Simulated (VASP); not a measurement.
# RbLaH (P1) in VASP: single point with PBE

Aim: the single point of RbLaH with PBE.

Everything below comes from runs of VASP 6.6.1. Logs are shortened: lines on timing, memory, paths and dates and some standing lists are left out, and cuts for length are marked.

### Step 1. The cell of the first run

The typed cell holds 6 atoms: a = 4.214 Å, b = 4.214 Å, c = 9.255 Å, α = 90.00°, β = 90.00°, γ = 90.00°.

### Step 2. Single point, PBE

File INCAR:

```
SYSTEM = RbLaH
PREC = Accurate
ENCUT = 400
EDIFF = 1E-6
ISMEAR = 1
SIGMA = 0.15
LREAL = .FALSE.
LASPH = .TRUE.
NELM = 200
ALGO = Normal
ISIF = 2
LWAVE = .FALSE.
LCHARG = .FALSE.
GGA = PE
NBANDS = 30
GGA_COMPAT = .FALSE.
LMAXMIX = 6
```

File KPOINTS:

```
Automatic mesh
0
G
  4 4 2
  0 0 0
```

File POSCAR:

```
RbLaH
1.0
    4.2138920000      0.0000000000      0.0000000000
    0.0000000000      4.2138920000      0.0000000000
    0.0000000000      0.0000000000      9.2548280000
La H Rb
2 2 2
Direct
   -0.0002081211      0.5015740793      0.1599884947
    0.5012195377     -0.0001210283      0.8404192925
    0.0482421002     -0.0008310607      0.0143764962
    0.4865105703      0.4653467626     -0.0086910313
   -0.0034599843      0.4977529087      0.6747780726
    0.5017584694     -0.0014580345      0.3251794631
```

Potentials or basis: VASP PAW PBE potentials, release 64 (La, H, Rb_sv).

Command:

```console
$ cat potpaw_PBE.64/La/POTCAR potpaw_PBE.64/H/POTCAR potpaw_PBE.64/Rb_sv/POTCAR > POTCAR
$ mpirun -np 1 vasp_std > vasp.out
```

OUTCAR:

```text
SYSTEM = RbLaH
   PREC = Accurate
   ENCUT = 400
   EDIFF = 1E-6
   ISMEAR = 1
   LREAL = .FALSE.
   LASPH = .TRUE.
   NELM = 200
   ISIF = 2
   GGA = PE

 ion  position               nearest neighbor table
   1  1.000  0.502  0.160-   6 3.34   6 3.35   6 3.35   6 3.36   5 4.49
   2  0.501  1.000  0.840-   5 3.33   5 3.34   5 3.36   5 3.37   6 4.49
   3  0.048  0.999  0.014-
   4  0.487  0.465  0.991-
   5  0.997  0.498  0.675-   2 3.33   2 3.34   2 3.36   2 3.37   6 4.39   6 4.39   6 4.41   6 4.41
                             1 4.49
   6  0.502  0.999  0.325-   1 3.34   1 3.35   1 3.35   1 3.36   5 4.39   5 4.39   5 4.41   5 4.41
                             2 4.49

  LATTYP: Found a simple tetragonal cell.
 ALAT       =     4.2138920000
 C/A-ratio  =     2.1962660647

  Lattice vectors:

 A1 = (   4.2138920000,   0.0000000000,   0.0000000000)
 A2 = (   0.0000000000,   4.2138920000,   0.0000000000)
 A3 = (   0.0000000000,   0.0000000000,   9.2548280000)

Analysis of symmetry for initial positions (statically):
=====================================================================
 Subroutine PRICEL returns:
 Original cell was already a primitive cell.

 Routine SETGRP: Setting up the symmetry group for a
 simple tetragonal supercell.

 Subroutine GETGRP returns: Found  1 space group operations
 (whereof  1 operations were pure point group operations)
 out of a pool of 16 trial point group operations.

The static configuration has the point symmetry C_1 .

Analysis of symmetry for dynamics (positions and initial velocities):
=====================================================================
 Subroutine PRICEL returns:
 Original cell was already a primitive cell.

 Routine SETGRP: Setting up the symmetry group for a
 simple tetragonal supercell.

 Subroutine GETGRP returns: Found  1 space group operations
 (whereof  1 operations were pure point group operations)
 out of a pool of 16 trial point group operations.

The dynamic configuration has the point symmetry C_1 .

 Subroutine INISYM returns: Found  1 space group operations
 (whereof  1 operations are pure point group operations),
 and found     1 'primitive' translations

----------------------------------------------------------------------------------------

                                     Primitive cell

  volume of cell :     164.3369

  direct lattice vectors                    reciprocal lattice vectors
     4.213892000  0.000000000  0.000000000     0.237310306  0.000000000  0.000000000
     0.000000000  4.213892000  0.000000000     0.000000000  0.237310306  0.000000000
     0.000000000  0.000000000  9.254828000     0.000000000  0.000000000  0.108051711

  length of vectors
     4.213892000  4.213892000  9.254828000     0.237310306  0.237310306  0.108051711

  position of ions in fractional coordinates (direct lattice)
     0.999791879  0.501574079  0.159988495
     0.501219538  0.999878972  0.840419293
     0.048242100  0.999168939  0.014376496
     0.486510570  0.465346763  0.991308969
     0.996540016  0.497752909  0.674778073
     0.501758469  0.998541966  0.325179463

  ion indices of the primitive-cell ions
   primitive index   ion index
                 1           1
                 2           2
                 3           3
                 4           4
                 5           5
                 6           6

----------------------------------------------------------------------------------------

 KPOINTS: Automatic mesh

Automatic generation of k-mesh.
 Grid dimensions read from file:
 generate k-points for:    4    4    2

 Generating k-lattice:

  Cartesian coordinates                     Fractional coordinates (reciprocal lattice)
     0.059327577  0.000000000  0.000000000     0.250000000  0.000000000  0.000000000
     0.000000000  0.059327577  0.000000000     0.000000000  0.250000000  0.000000000
     0.000000000  0.000000000  0.054025855     0.000000000  0.000000000  0.500000000

  Length of vectors
     0.059327577  0.059327577  0.054025855

  Shift w.r.t. Gamma in fractional coordinates (k-lattice)
     0.000000000  0.000000000  0.000000000

 Subroutine IBZKPT returns following result:
 ===========================================

 Found     20 irreducible k-points:

 Following reciprocal coordinates:
            Coordinates               Weight
  0.000000  0.000000  0.000000      1.000000
  0.250000  0.000000  0.000000      2.000000
  0.000000  0.250000  0.000000      2.000000
  0.500000  0.000000  0.000000      1.000000
  0.000000  0.500000  0.000000      1.000000
  0.250000  0.250000  0.000000      2.000000
[... 12 lines left out ...]
 -0.250000  0.500000  0.500000      2.000000
  0.500000  0.500000  0.500000      1.000000
   k-points           NKPTS =     20   k-points in BZ     NKDIM =     20   number of bands    NBANDS=     30
   number of dos      NEDOS =    301   number of ions     NIONS =      6
   total plane-waves  NPLWV =  47040
   dimension x,y,z NGX =    28 NGY =   28 NGZ =   60
   dimension x,y,z NGXF=    56 NGYF=   56 NGZF=  120
   ions per type =               2   2   2
   NGX,Y,Z   is equivalent  to a cutoff of  11.05, 11.05, 10.78 a.u.
   NGXF,Y,Z  is equivalent  to a cutoff of  22.09, 22.09, 21.56 a.u.
 SYSTEM =  RbLaH
   PREC   = accura    normal or accurate (medium, high low for compatibility)
   ISTART =      0    job   : 0-new  1-cont  2-samecut
   ICHARG =      2    charge: 1-file 2-atom 10-const
   ISPIN  =      1    spin polarized calculation?
   LNONCOLLINEAR =      F non collinear calculations
   LSORBIT =      F    spin-orbit coupling
   LASPH  =      T    aspherical Exc in radial PAW
   ENCUT  =  400.0 eV  29.40 Ry    5.42 a.u.   6.87  6.87 15.09*2*pi/ulx,y,z
   NELM   =    200;   NELMIN=  2; NELMDL= -5     # of ELM steps
   EDIFF  = 0.1E-05   stopping-criterion for ELM
   LREAL  =      F    real-space projection
   EDIFFG = 0.1E-04   stopping-criterion for IOM
   NSW    =      0    number of steps for IOM
   IBRION =     -1    ionic relax: 0-MD 1-quasi-New 2-CG
   NFREE  =      0    steps in history (QN), initial steepest desc. (CG)
   ISIF   =      2    stress and relaxation
   ISYM   =      2    0-nonsym 1-usesym 2-fastsym
   POTIM  = 0.5000    time-step for ionic-motion
   TEBEG  =    0.0;   TEEND  =   0.0 temperature during run
   PSTRESS=    0.0 pullay stress
   NELECT =      42.0000    total number of electrons
   NUPDOWN=      -1.0000    fix difference up-down
   EMIN   =  10.00;   EMAX   =-10.00  energy-range for DOS
   EFERMI =   0.00;   METHOD = LEGACY
   ISMEAR =     1;   SIGMA  =   0.15  broadening in eV -4-tet -1-fermi 0-gaus
   EFERMI_NEDOS =   21; number of points for ismear=-14 and -15
   IALGO  =     38    algorithm
   IMIX   =      4    mixing-type and parameters
     AMIX     =   0.40;   BMIX     =  1.00
     AMIX_MAG =   1.60;   BMIX_MAG =  1.00
  volume/ion in A,a.u.               =      27.39       184.83
  Fermi-wavevector in a.u.,A,eV,Ry     =   1.038914  1.963263 14.685340  1.079342
  Thomas-Fermi vector in A             =   2.173420
   LORBIT       =      0    0 simple, 1 ext, 2 COOP (PROOUT), +10 PAW based schemes
   GGA     = PE    functional components
   LHFCALC =     F    Hartree Fock is set to
   AEXX    =    0.0000 exact exchange contribution
   IVDW    =     0    specifies the selected vdW correction
   LEPSILON=     F    determine dielectric tensor
   LRPA    =     F    only Hartree local field effects (RPA)
 non-spin polarized calculation
 Methfessel and Paxton  Order N= 1 SIGMA  =   0.15
  energy-cutoff  :      400.00
  volume of cell :      164.34
 maximum number of plane-waves:      3008
   NGX = 13   NGY = 13   NGZ = 31

 number of electron      41.9999991 magnetization

 Free energy of the ion-electron system (eV)
  ---------------------------------------------------
  ext. energy  EPLUGINS =         0.00000000
  ---------------------------------------------------
  free energy    TOTEN  =       -15.70746733 eV

  energy without entropy =      -15.68980507  energy(sigma->0) =      -15.70157991

 E-fermi :   4.8550     XC(G=0):  -8.6780

 val. band max:        4.8549730463   @ k =  -0.2500   0.2500   0.0000
 cond. band min:       4.8570710182   @ k =   0.2500   0.2500   0.0000
 fundamental gap:      0.0020979719
 Fermi energy:         4.8549972946

 k-point     1 :       0.0000    0.0000    0.0000
  band No.  band energies     occupation
      1     -28.5945      2.00000
      2     -28.5613      2.00000
      3     -23.7328      2.00000
      4     -23.7109      2.00000
      5     -12.4500      2.00000
      6     -12.3023      2.00000
[... 22 lines left out ...]
     29       6.0457     -0.00000
     30       6.0519     -0.00000

 k-point     2 :       0.2500    0.0000    0.0000
  band No.  band energies     occupation
      1     -28.5788      2.00000
      2     -28.5551      2.00000
      3     -23.7295      2.00000
      4     -23.7109      2.00000
      5     -12.5015      2.00000
      6     -12.4259      2.00000
[... 22 lines left out ...]
     29       6.0405     -0.00000
     30       6.1144     -0.00000

 k-point     3 :       0.0000    0.2500    0.0000
  band No.  band energies     occupation
      1     -28.5785      2.00000
      2     -28.5547      2.00000
      3     -23.7295      2.00000
      4     -23.7109      2.00000
      5     -12.5121      2.00000
      6     -12.4435      2.00000
[... 22 lines left out ...]
     29       6.0412     -0.00000
     30       6.1103     -0.00000

 k-point     4 :       0.5000    0.0000    0.0000
  band No.  band energies     occupation
      1     -28.5574      2.00000
      2     -28.5544      2.00000
      3     -23.7259      2.00000
      4     -23.7112      2.00000
      5     -12.5770      2.00000
      6     -12.5551      2.00000
[... 484 lines left out ...]
     29       6.1116     -0.00000
     30       6.1235     -0.00000

 k-point    19 :      -0.2500    0.5000    0.5000
  band No.  band energies     occupation
      1     -28.5479      2.00000
      2     -28.5451      2.00000
      3     -23.7154      2.00000
      4     -23.7007      2.00000
      5     -12.5988      2.00000
      6     -12.5904      2.00000
[... 22 lines left out ...]
     29       6.1122     -0.00000
     30       6.1240     -0.00000

 k-point    20 :       0.5000    0.5000    0.5000
  band No.  band energies     occupation
      1     -28.5390      2.00000
      2     -28.5363      2.00000
      3     -23.7048      2.00000
      4     -23.6901      2.00000
      5     -12.6542      2.00000
      6     -12.6534      2.00000
[... 22 lines left out ...]
     29       6.1350     -0.00000
     30       6.1516     -0.00000

------------------------ aborting loop because EDIFF is reached ----------------------------------------

  FORCE on cell =-STRESS in cart. coord.  units (eV):
  Direction    XX          YY          ZZ          XY          YZ          ZX
  --------------------------------------------------------------------------------------
  -------------------------------------------------------------------------------------
  Total        3.2588753      3.8574410     -0.0914523      0.0110678      0.1858793     -0.1201627
  in kB       31.7718988     37.6075226     -0.8915998      0.1079042      1.8122017     -1.1715073
  external PRESSURE =      22.8292739 kB  Pullay stress =       0.0000000 kB

 VOLUME and BASIS-vectors are now :
 -----------------------------------------------------------------------------
  energy-cutoff  :      400.00
  volume of cell :      164.34
      direct lattice vectors                 reciprocal lattice vectors
     4.213892000  0.000000000  0.000000000     0.237310306  0.000000000  0.000000000
     0.000000000  4.213892000  0.000000000     0.000000000  0.237310306  0.000000000
     0.000000000  0.000000000  9.254828000     0.000000000  0.000000000  0.108051711

 POSITION                                       TOTAL-FORCE (eV/Angst)
 -----------------------------------------------------------------------------------
      4.21302      2.11358      1.48067         0.033008     -0.069401     -2.587801
      2.11209      4.21338      7.77794         0.058454     -0.201274      2.522119
      0.20329      4.21039      0.13305        -0.199285     -0.013734      0.019133
      2.05010      1.96092      9.17439         0.096336      0.277376      0.077514
      4.19931      2.09748      6.24496         0.017587      0.002062     -1.204501
      2.11436      4.20775      3.00948        -0.006101      0.004972      1.173536
 -----------------------------------------------------------------------------------
    total drift:                                0.000517      0.000140     -0.001278

  FREE ENERGIE OF THE ION-ELECTRON SYSTEM (eV)
  ---------------------------------------------------
  free  energy   TOTEN  =       -15.7074673296 eV

  energy  without entropy=      -15.6898050720  energy(sigma->0) =      -15.70157991
```

Run time: 46 s. Hardware: 1 thread of Intel Xeon Platinum 8559C (Emerald Rapids), shared host; peak memory 0.24 GiB.

What came out:

* Free energy: -15.7075 eV
* Pressure: 2.3 GPa
* Largest force: 2.589 eV/Å
* Band gap on the k mesh: zero (band 21 reaches 5.80 eV, above the bottom of band 22 at 4.40 eV)

Forces in eV/Å, atoms in the order of the input:
```
La   0.033 -0.069 -2.588
La   0.058 -0.201  2.522
H   -0.199 -0.014  0.019
H    0.096  0.277  0.078
Rb   0.018  0.002 -1.205
Rb  -0.006  0.005  1.174
```

Levels at points of the mesh, in eV from the Fermi level:
| k point | band 17 | band 18 | band 19 | band 20 | band 21 | band 22 | band 23 | band 24 | band 25 | band 26 |
| --- | --- | --- | --- | --- | --- | --- | --- | --- | --- | --- |
| (0.00, 0.00, 0.00) | -5.13 | -3.93 | -1.46 | -1.24 | -1.12 | -0.32 | -0.12 | 0.84 | 1.00 | 1.02 |
| (0.50, 0.00, 0.00) | -4.42 | -4.13 | -0.55 | -0.51 | -0.35 | -0.35 | 0.59 | 0.66 | 0.83 | 0.90 |
| (0.00, 0.50, 0.00) | -4.25 | -4.08 | -0.60 | -0.56 | -0.31 | -0.30 | 0.56 | 0.64 | 0.80 | 0.86 |
| (0.50, 0.50, 0.00) | -3.90 | -3.83 | -0.99 | -0.98 | 0.94 | 0.95 | 1.12 | 1.13 | 1.14 | 1.14 |
| (0.00, 0.00, 0.50) | -5.04 | -3.92 | -2.09 | -1.23 | -0.76 | 0.00 | 0.03 | 0.74 | 1.02 | 1.03 |
| (0.50, 0.00, 0.50) | -4.41 | -4.12 | -0.72 | -0.71 | 0.20 | 0.28 | 0.69 | 0.74 | 0.74 | 0.77 |
| (0.00, 0.50, 0.50) | -4.24 | -4.08 | -0.69 | -0.68 | 0.06 | 0.14 | 0.72 | 0.74 | 0.75 | 0.76 |
| (0.50, 0.50, 0.50) | -3.90 | -3.82 | -0.71 | -0.70 | 0.43 | 0.43 | 0.97 | 0.97 | 1.19 | 1.19 |

Caveat: the k points lie up to 0.37 Å⁻¹ apart; spin-orbit coupling is left out, which moves the levels of the heavy elements; forces of over 1 eV/Å act on the atoms, so gaps and moduli don't describe the material at rest.
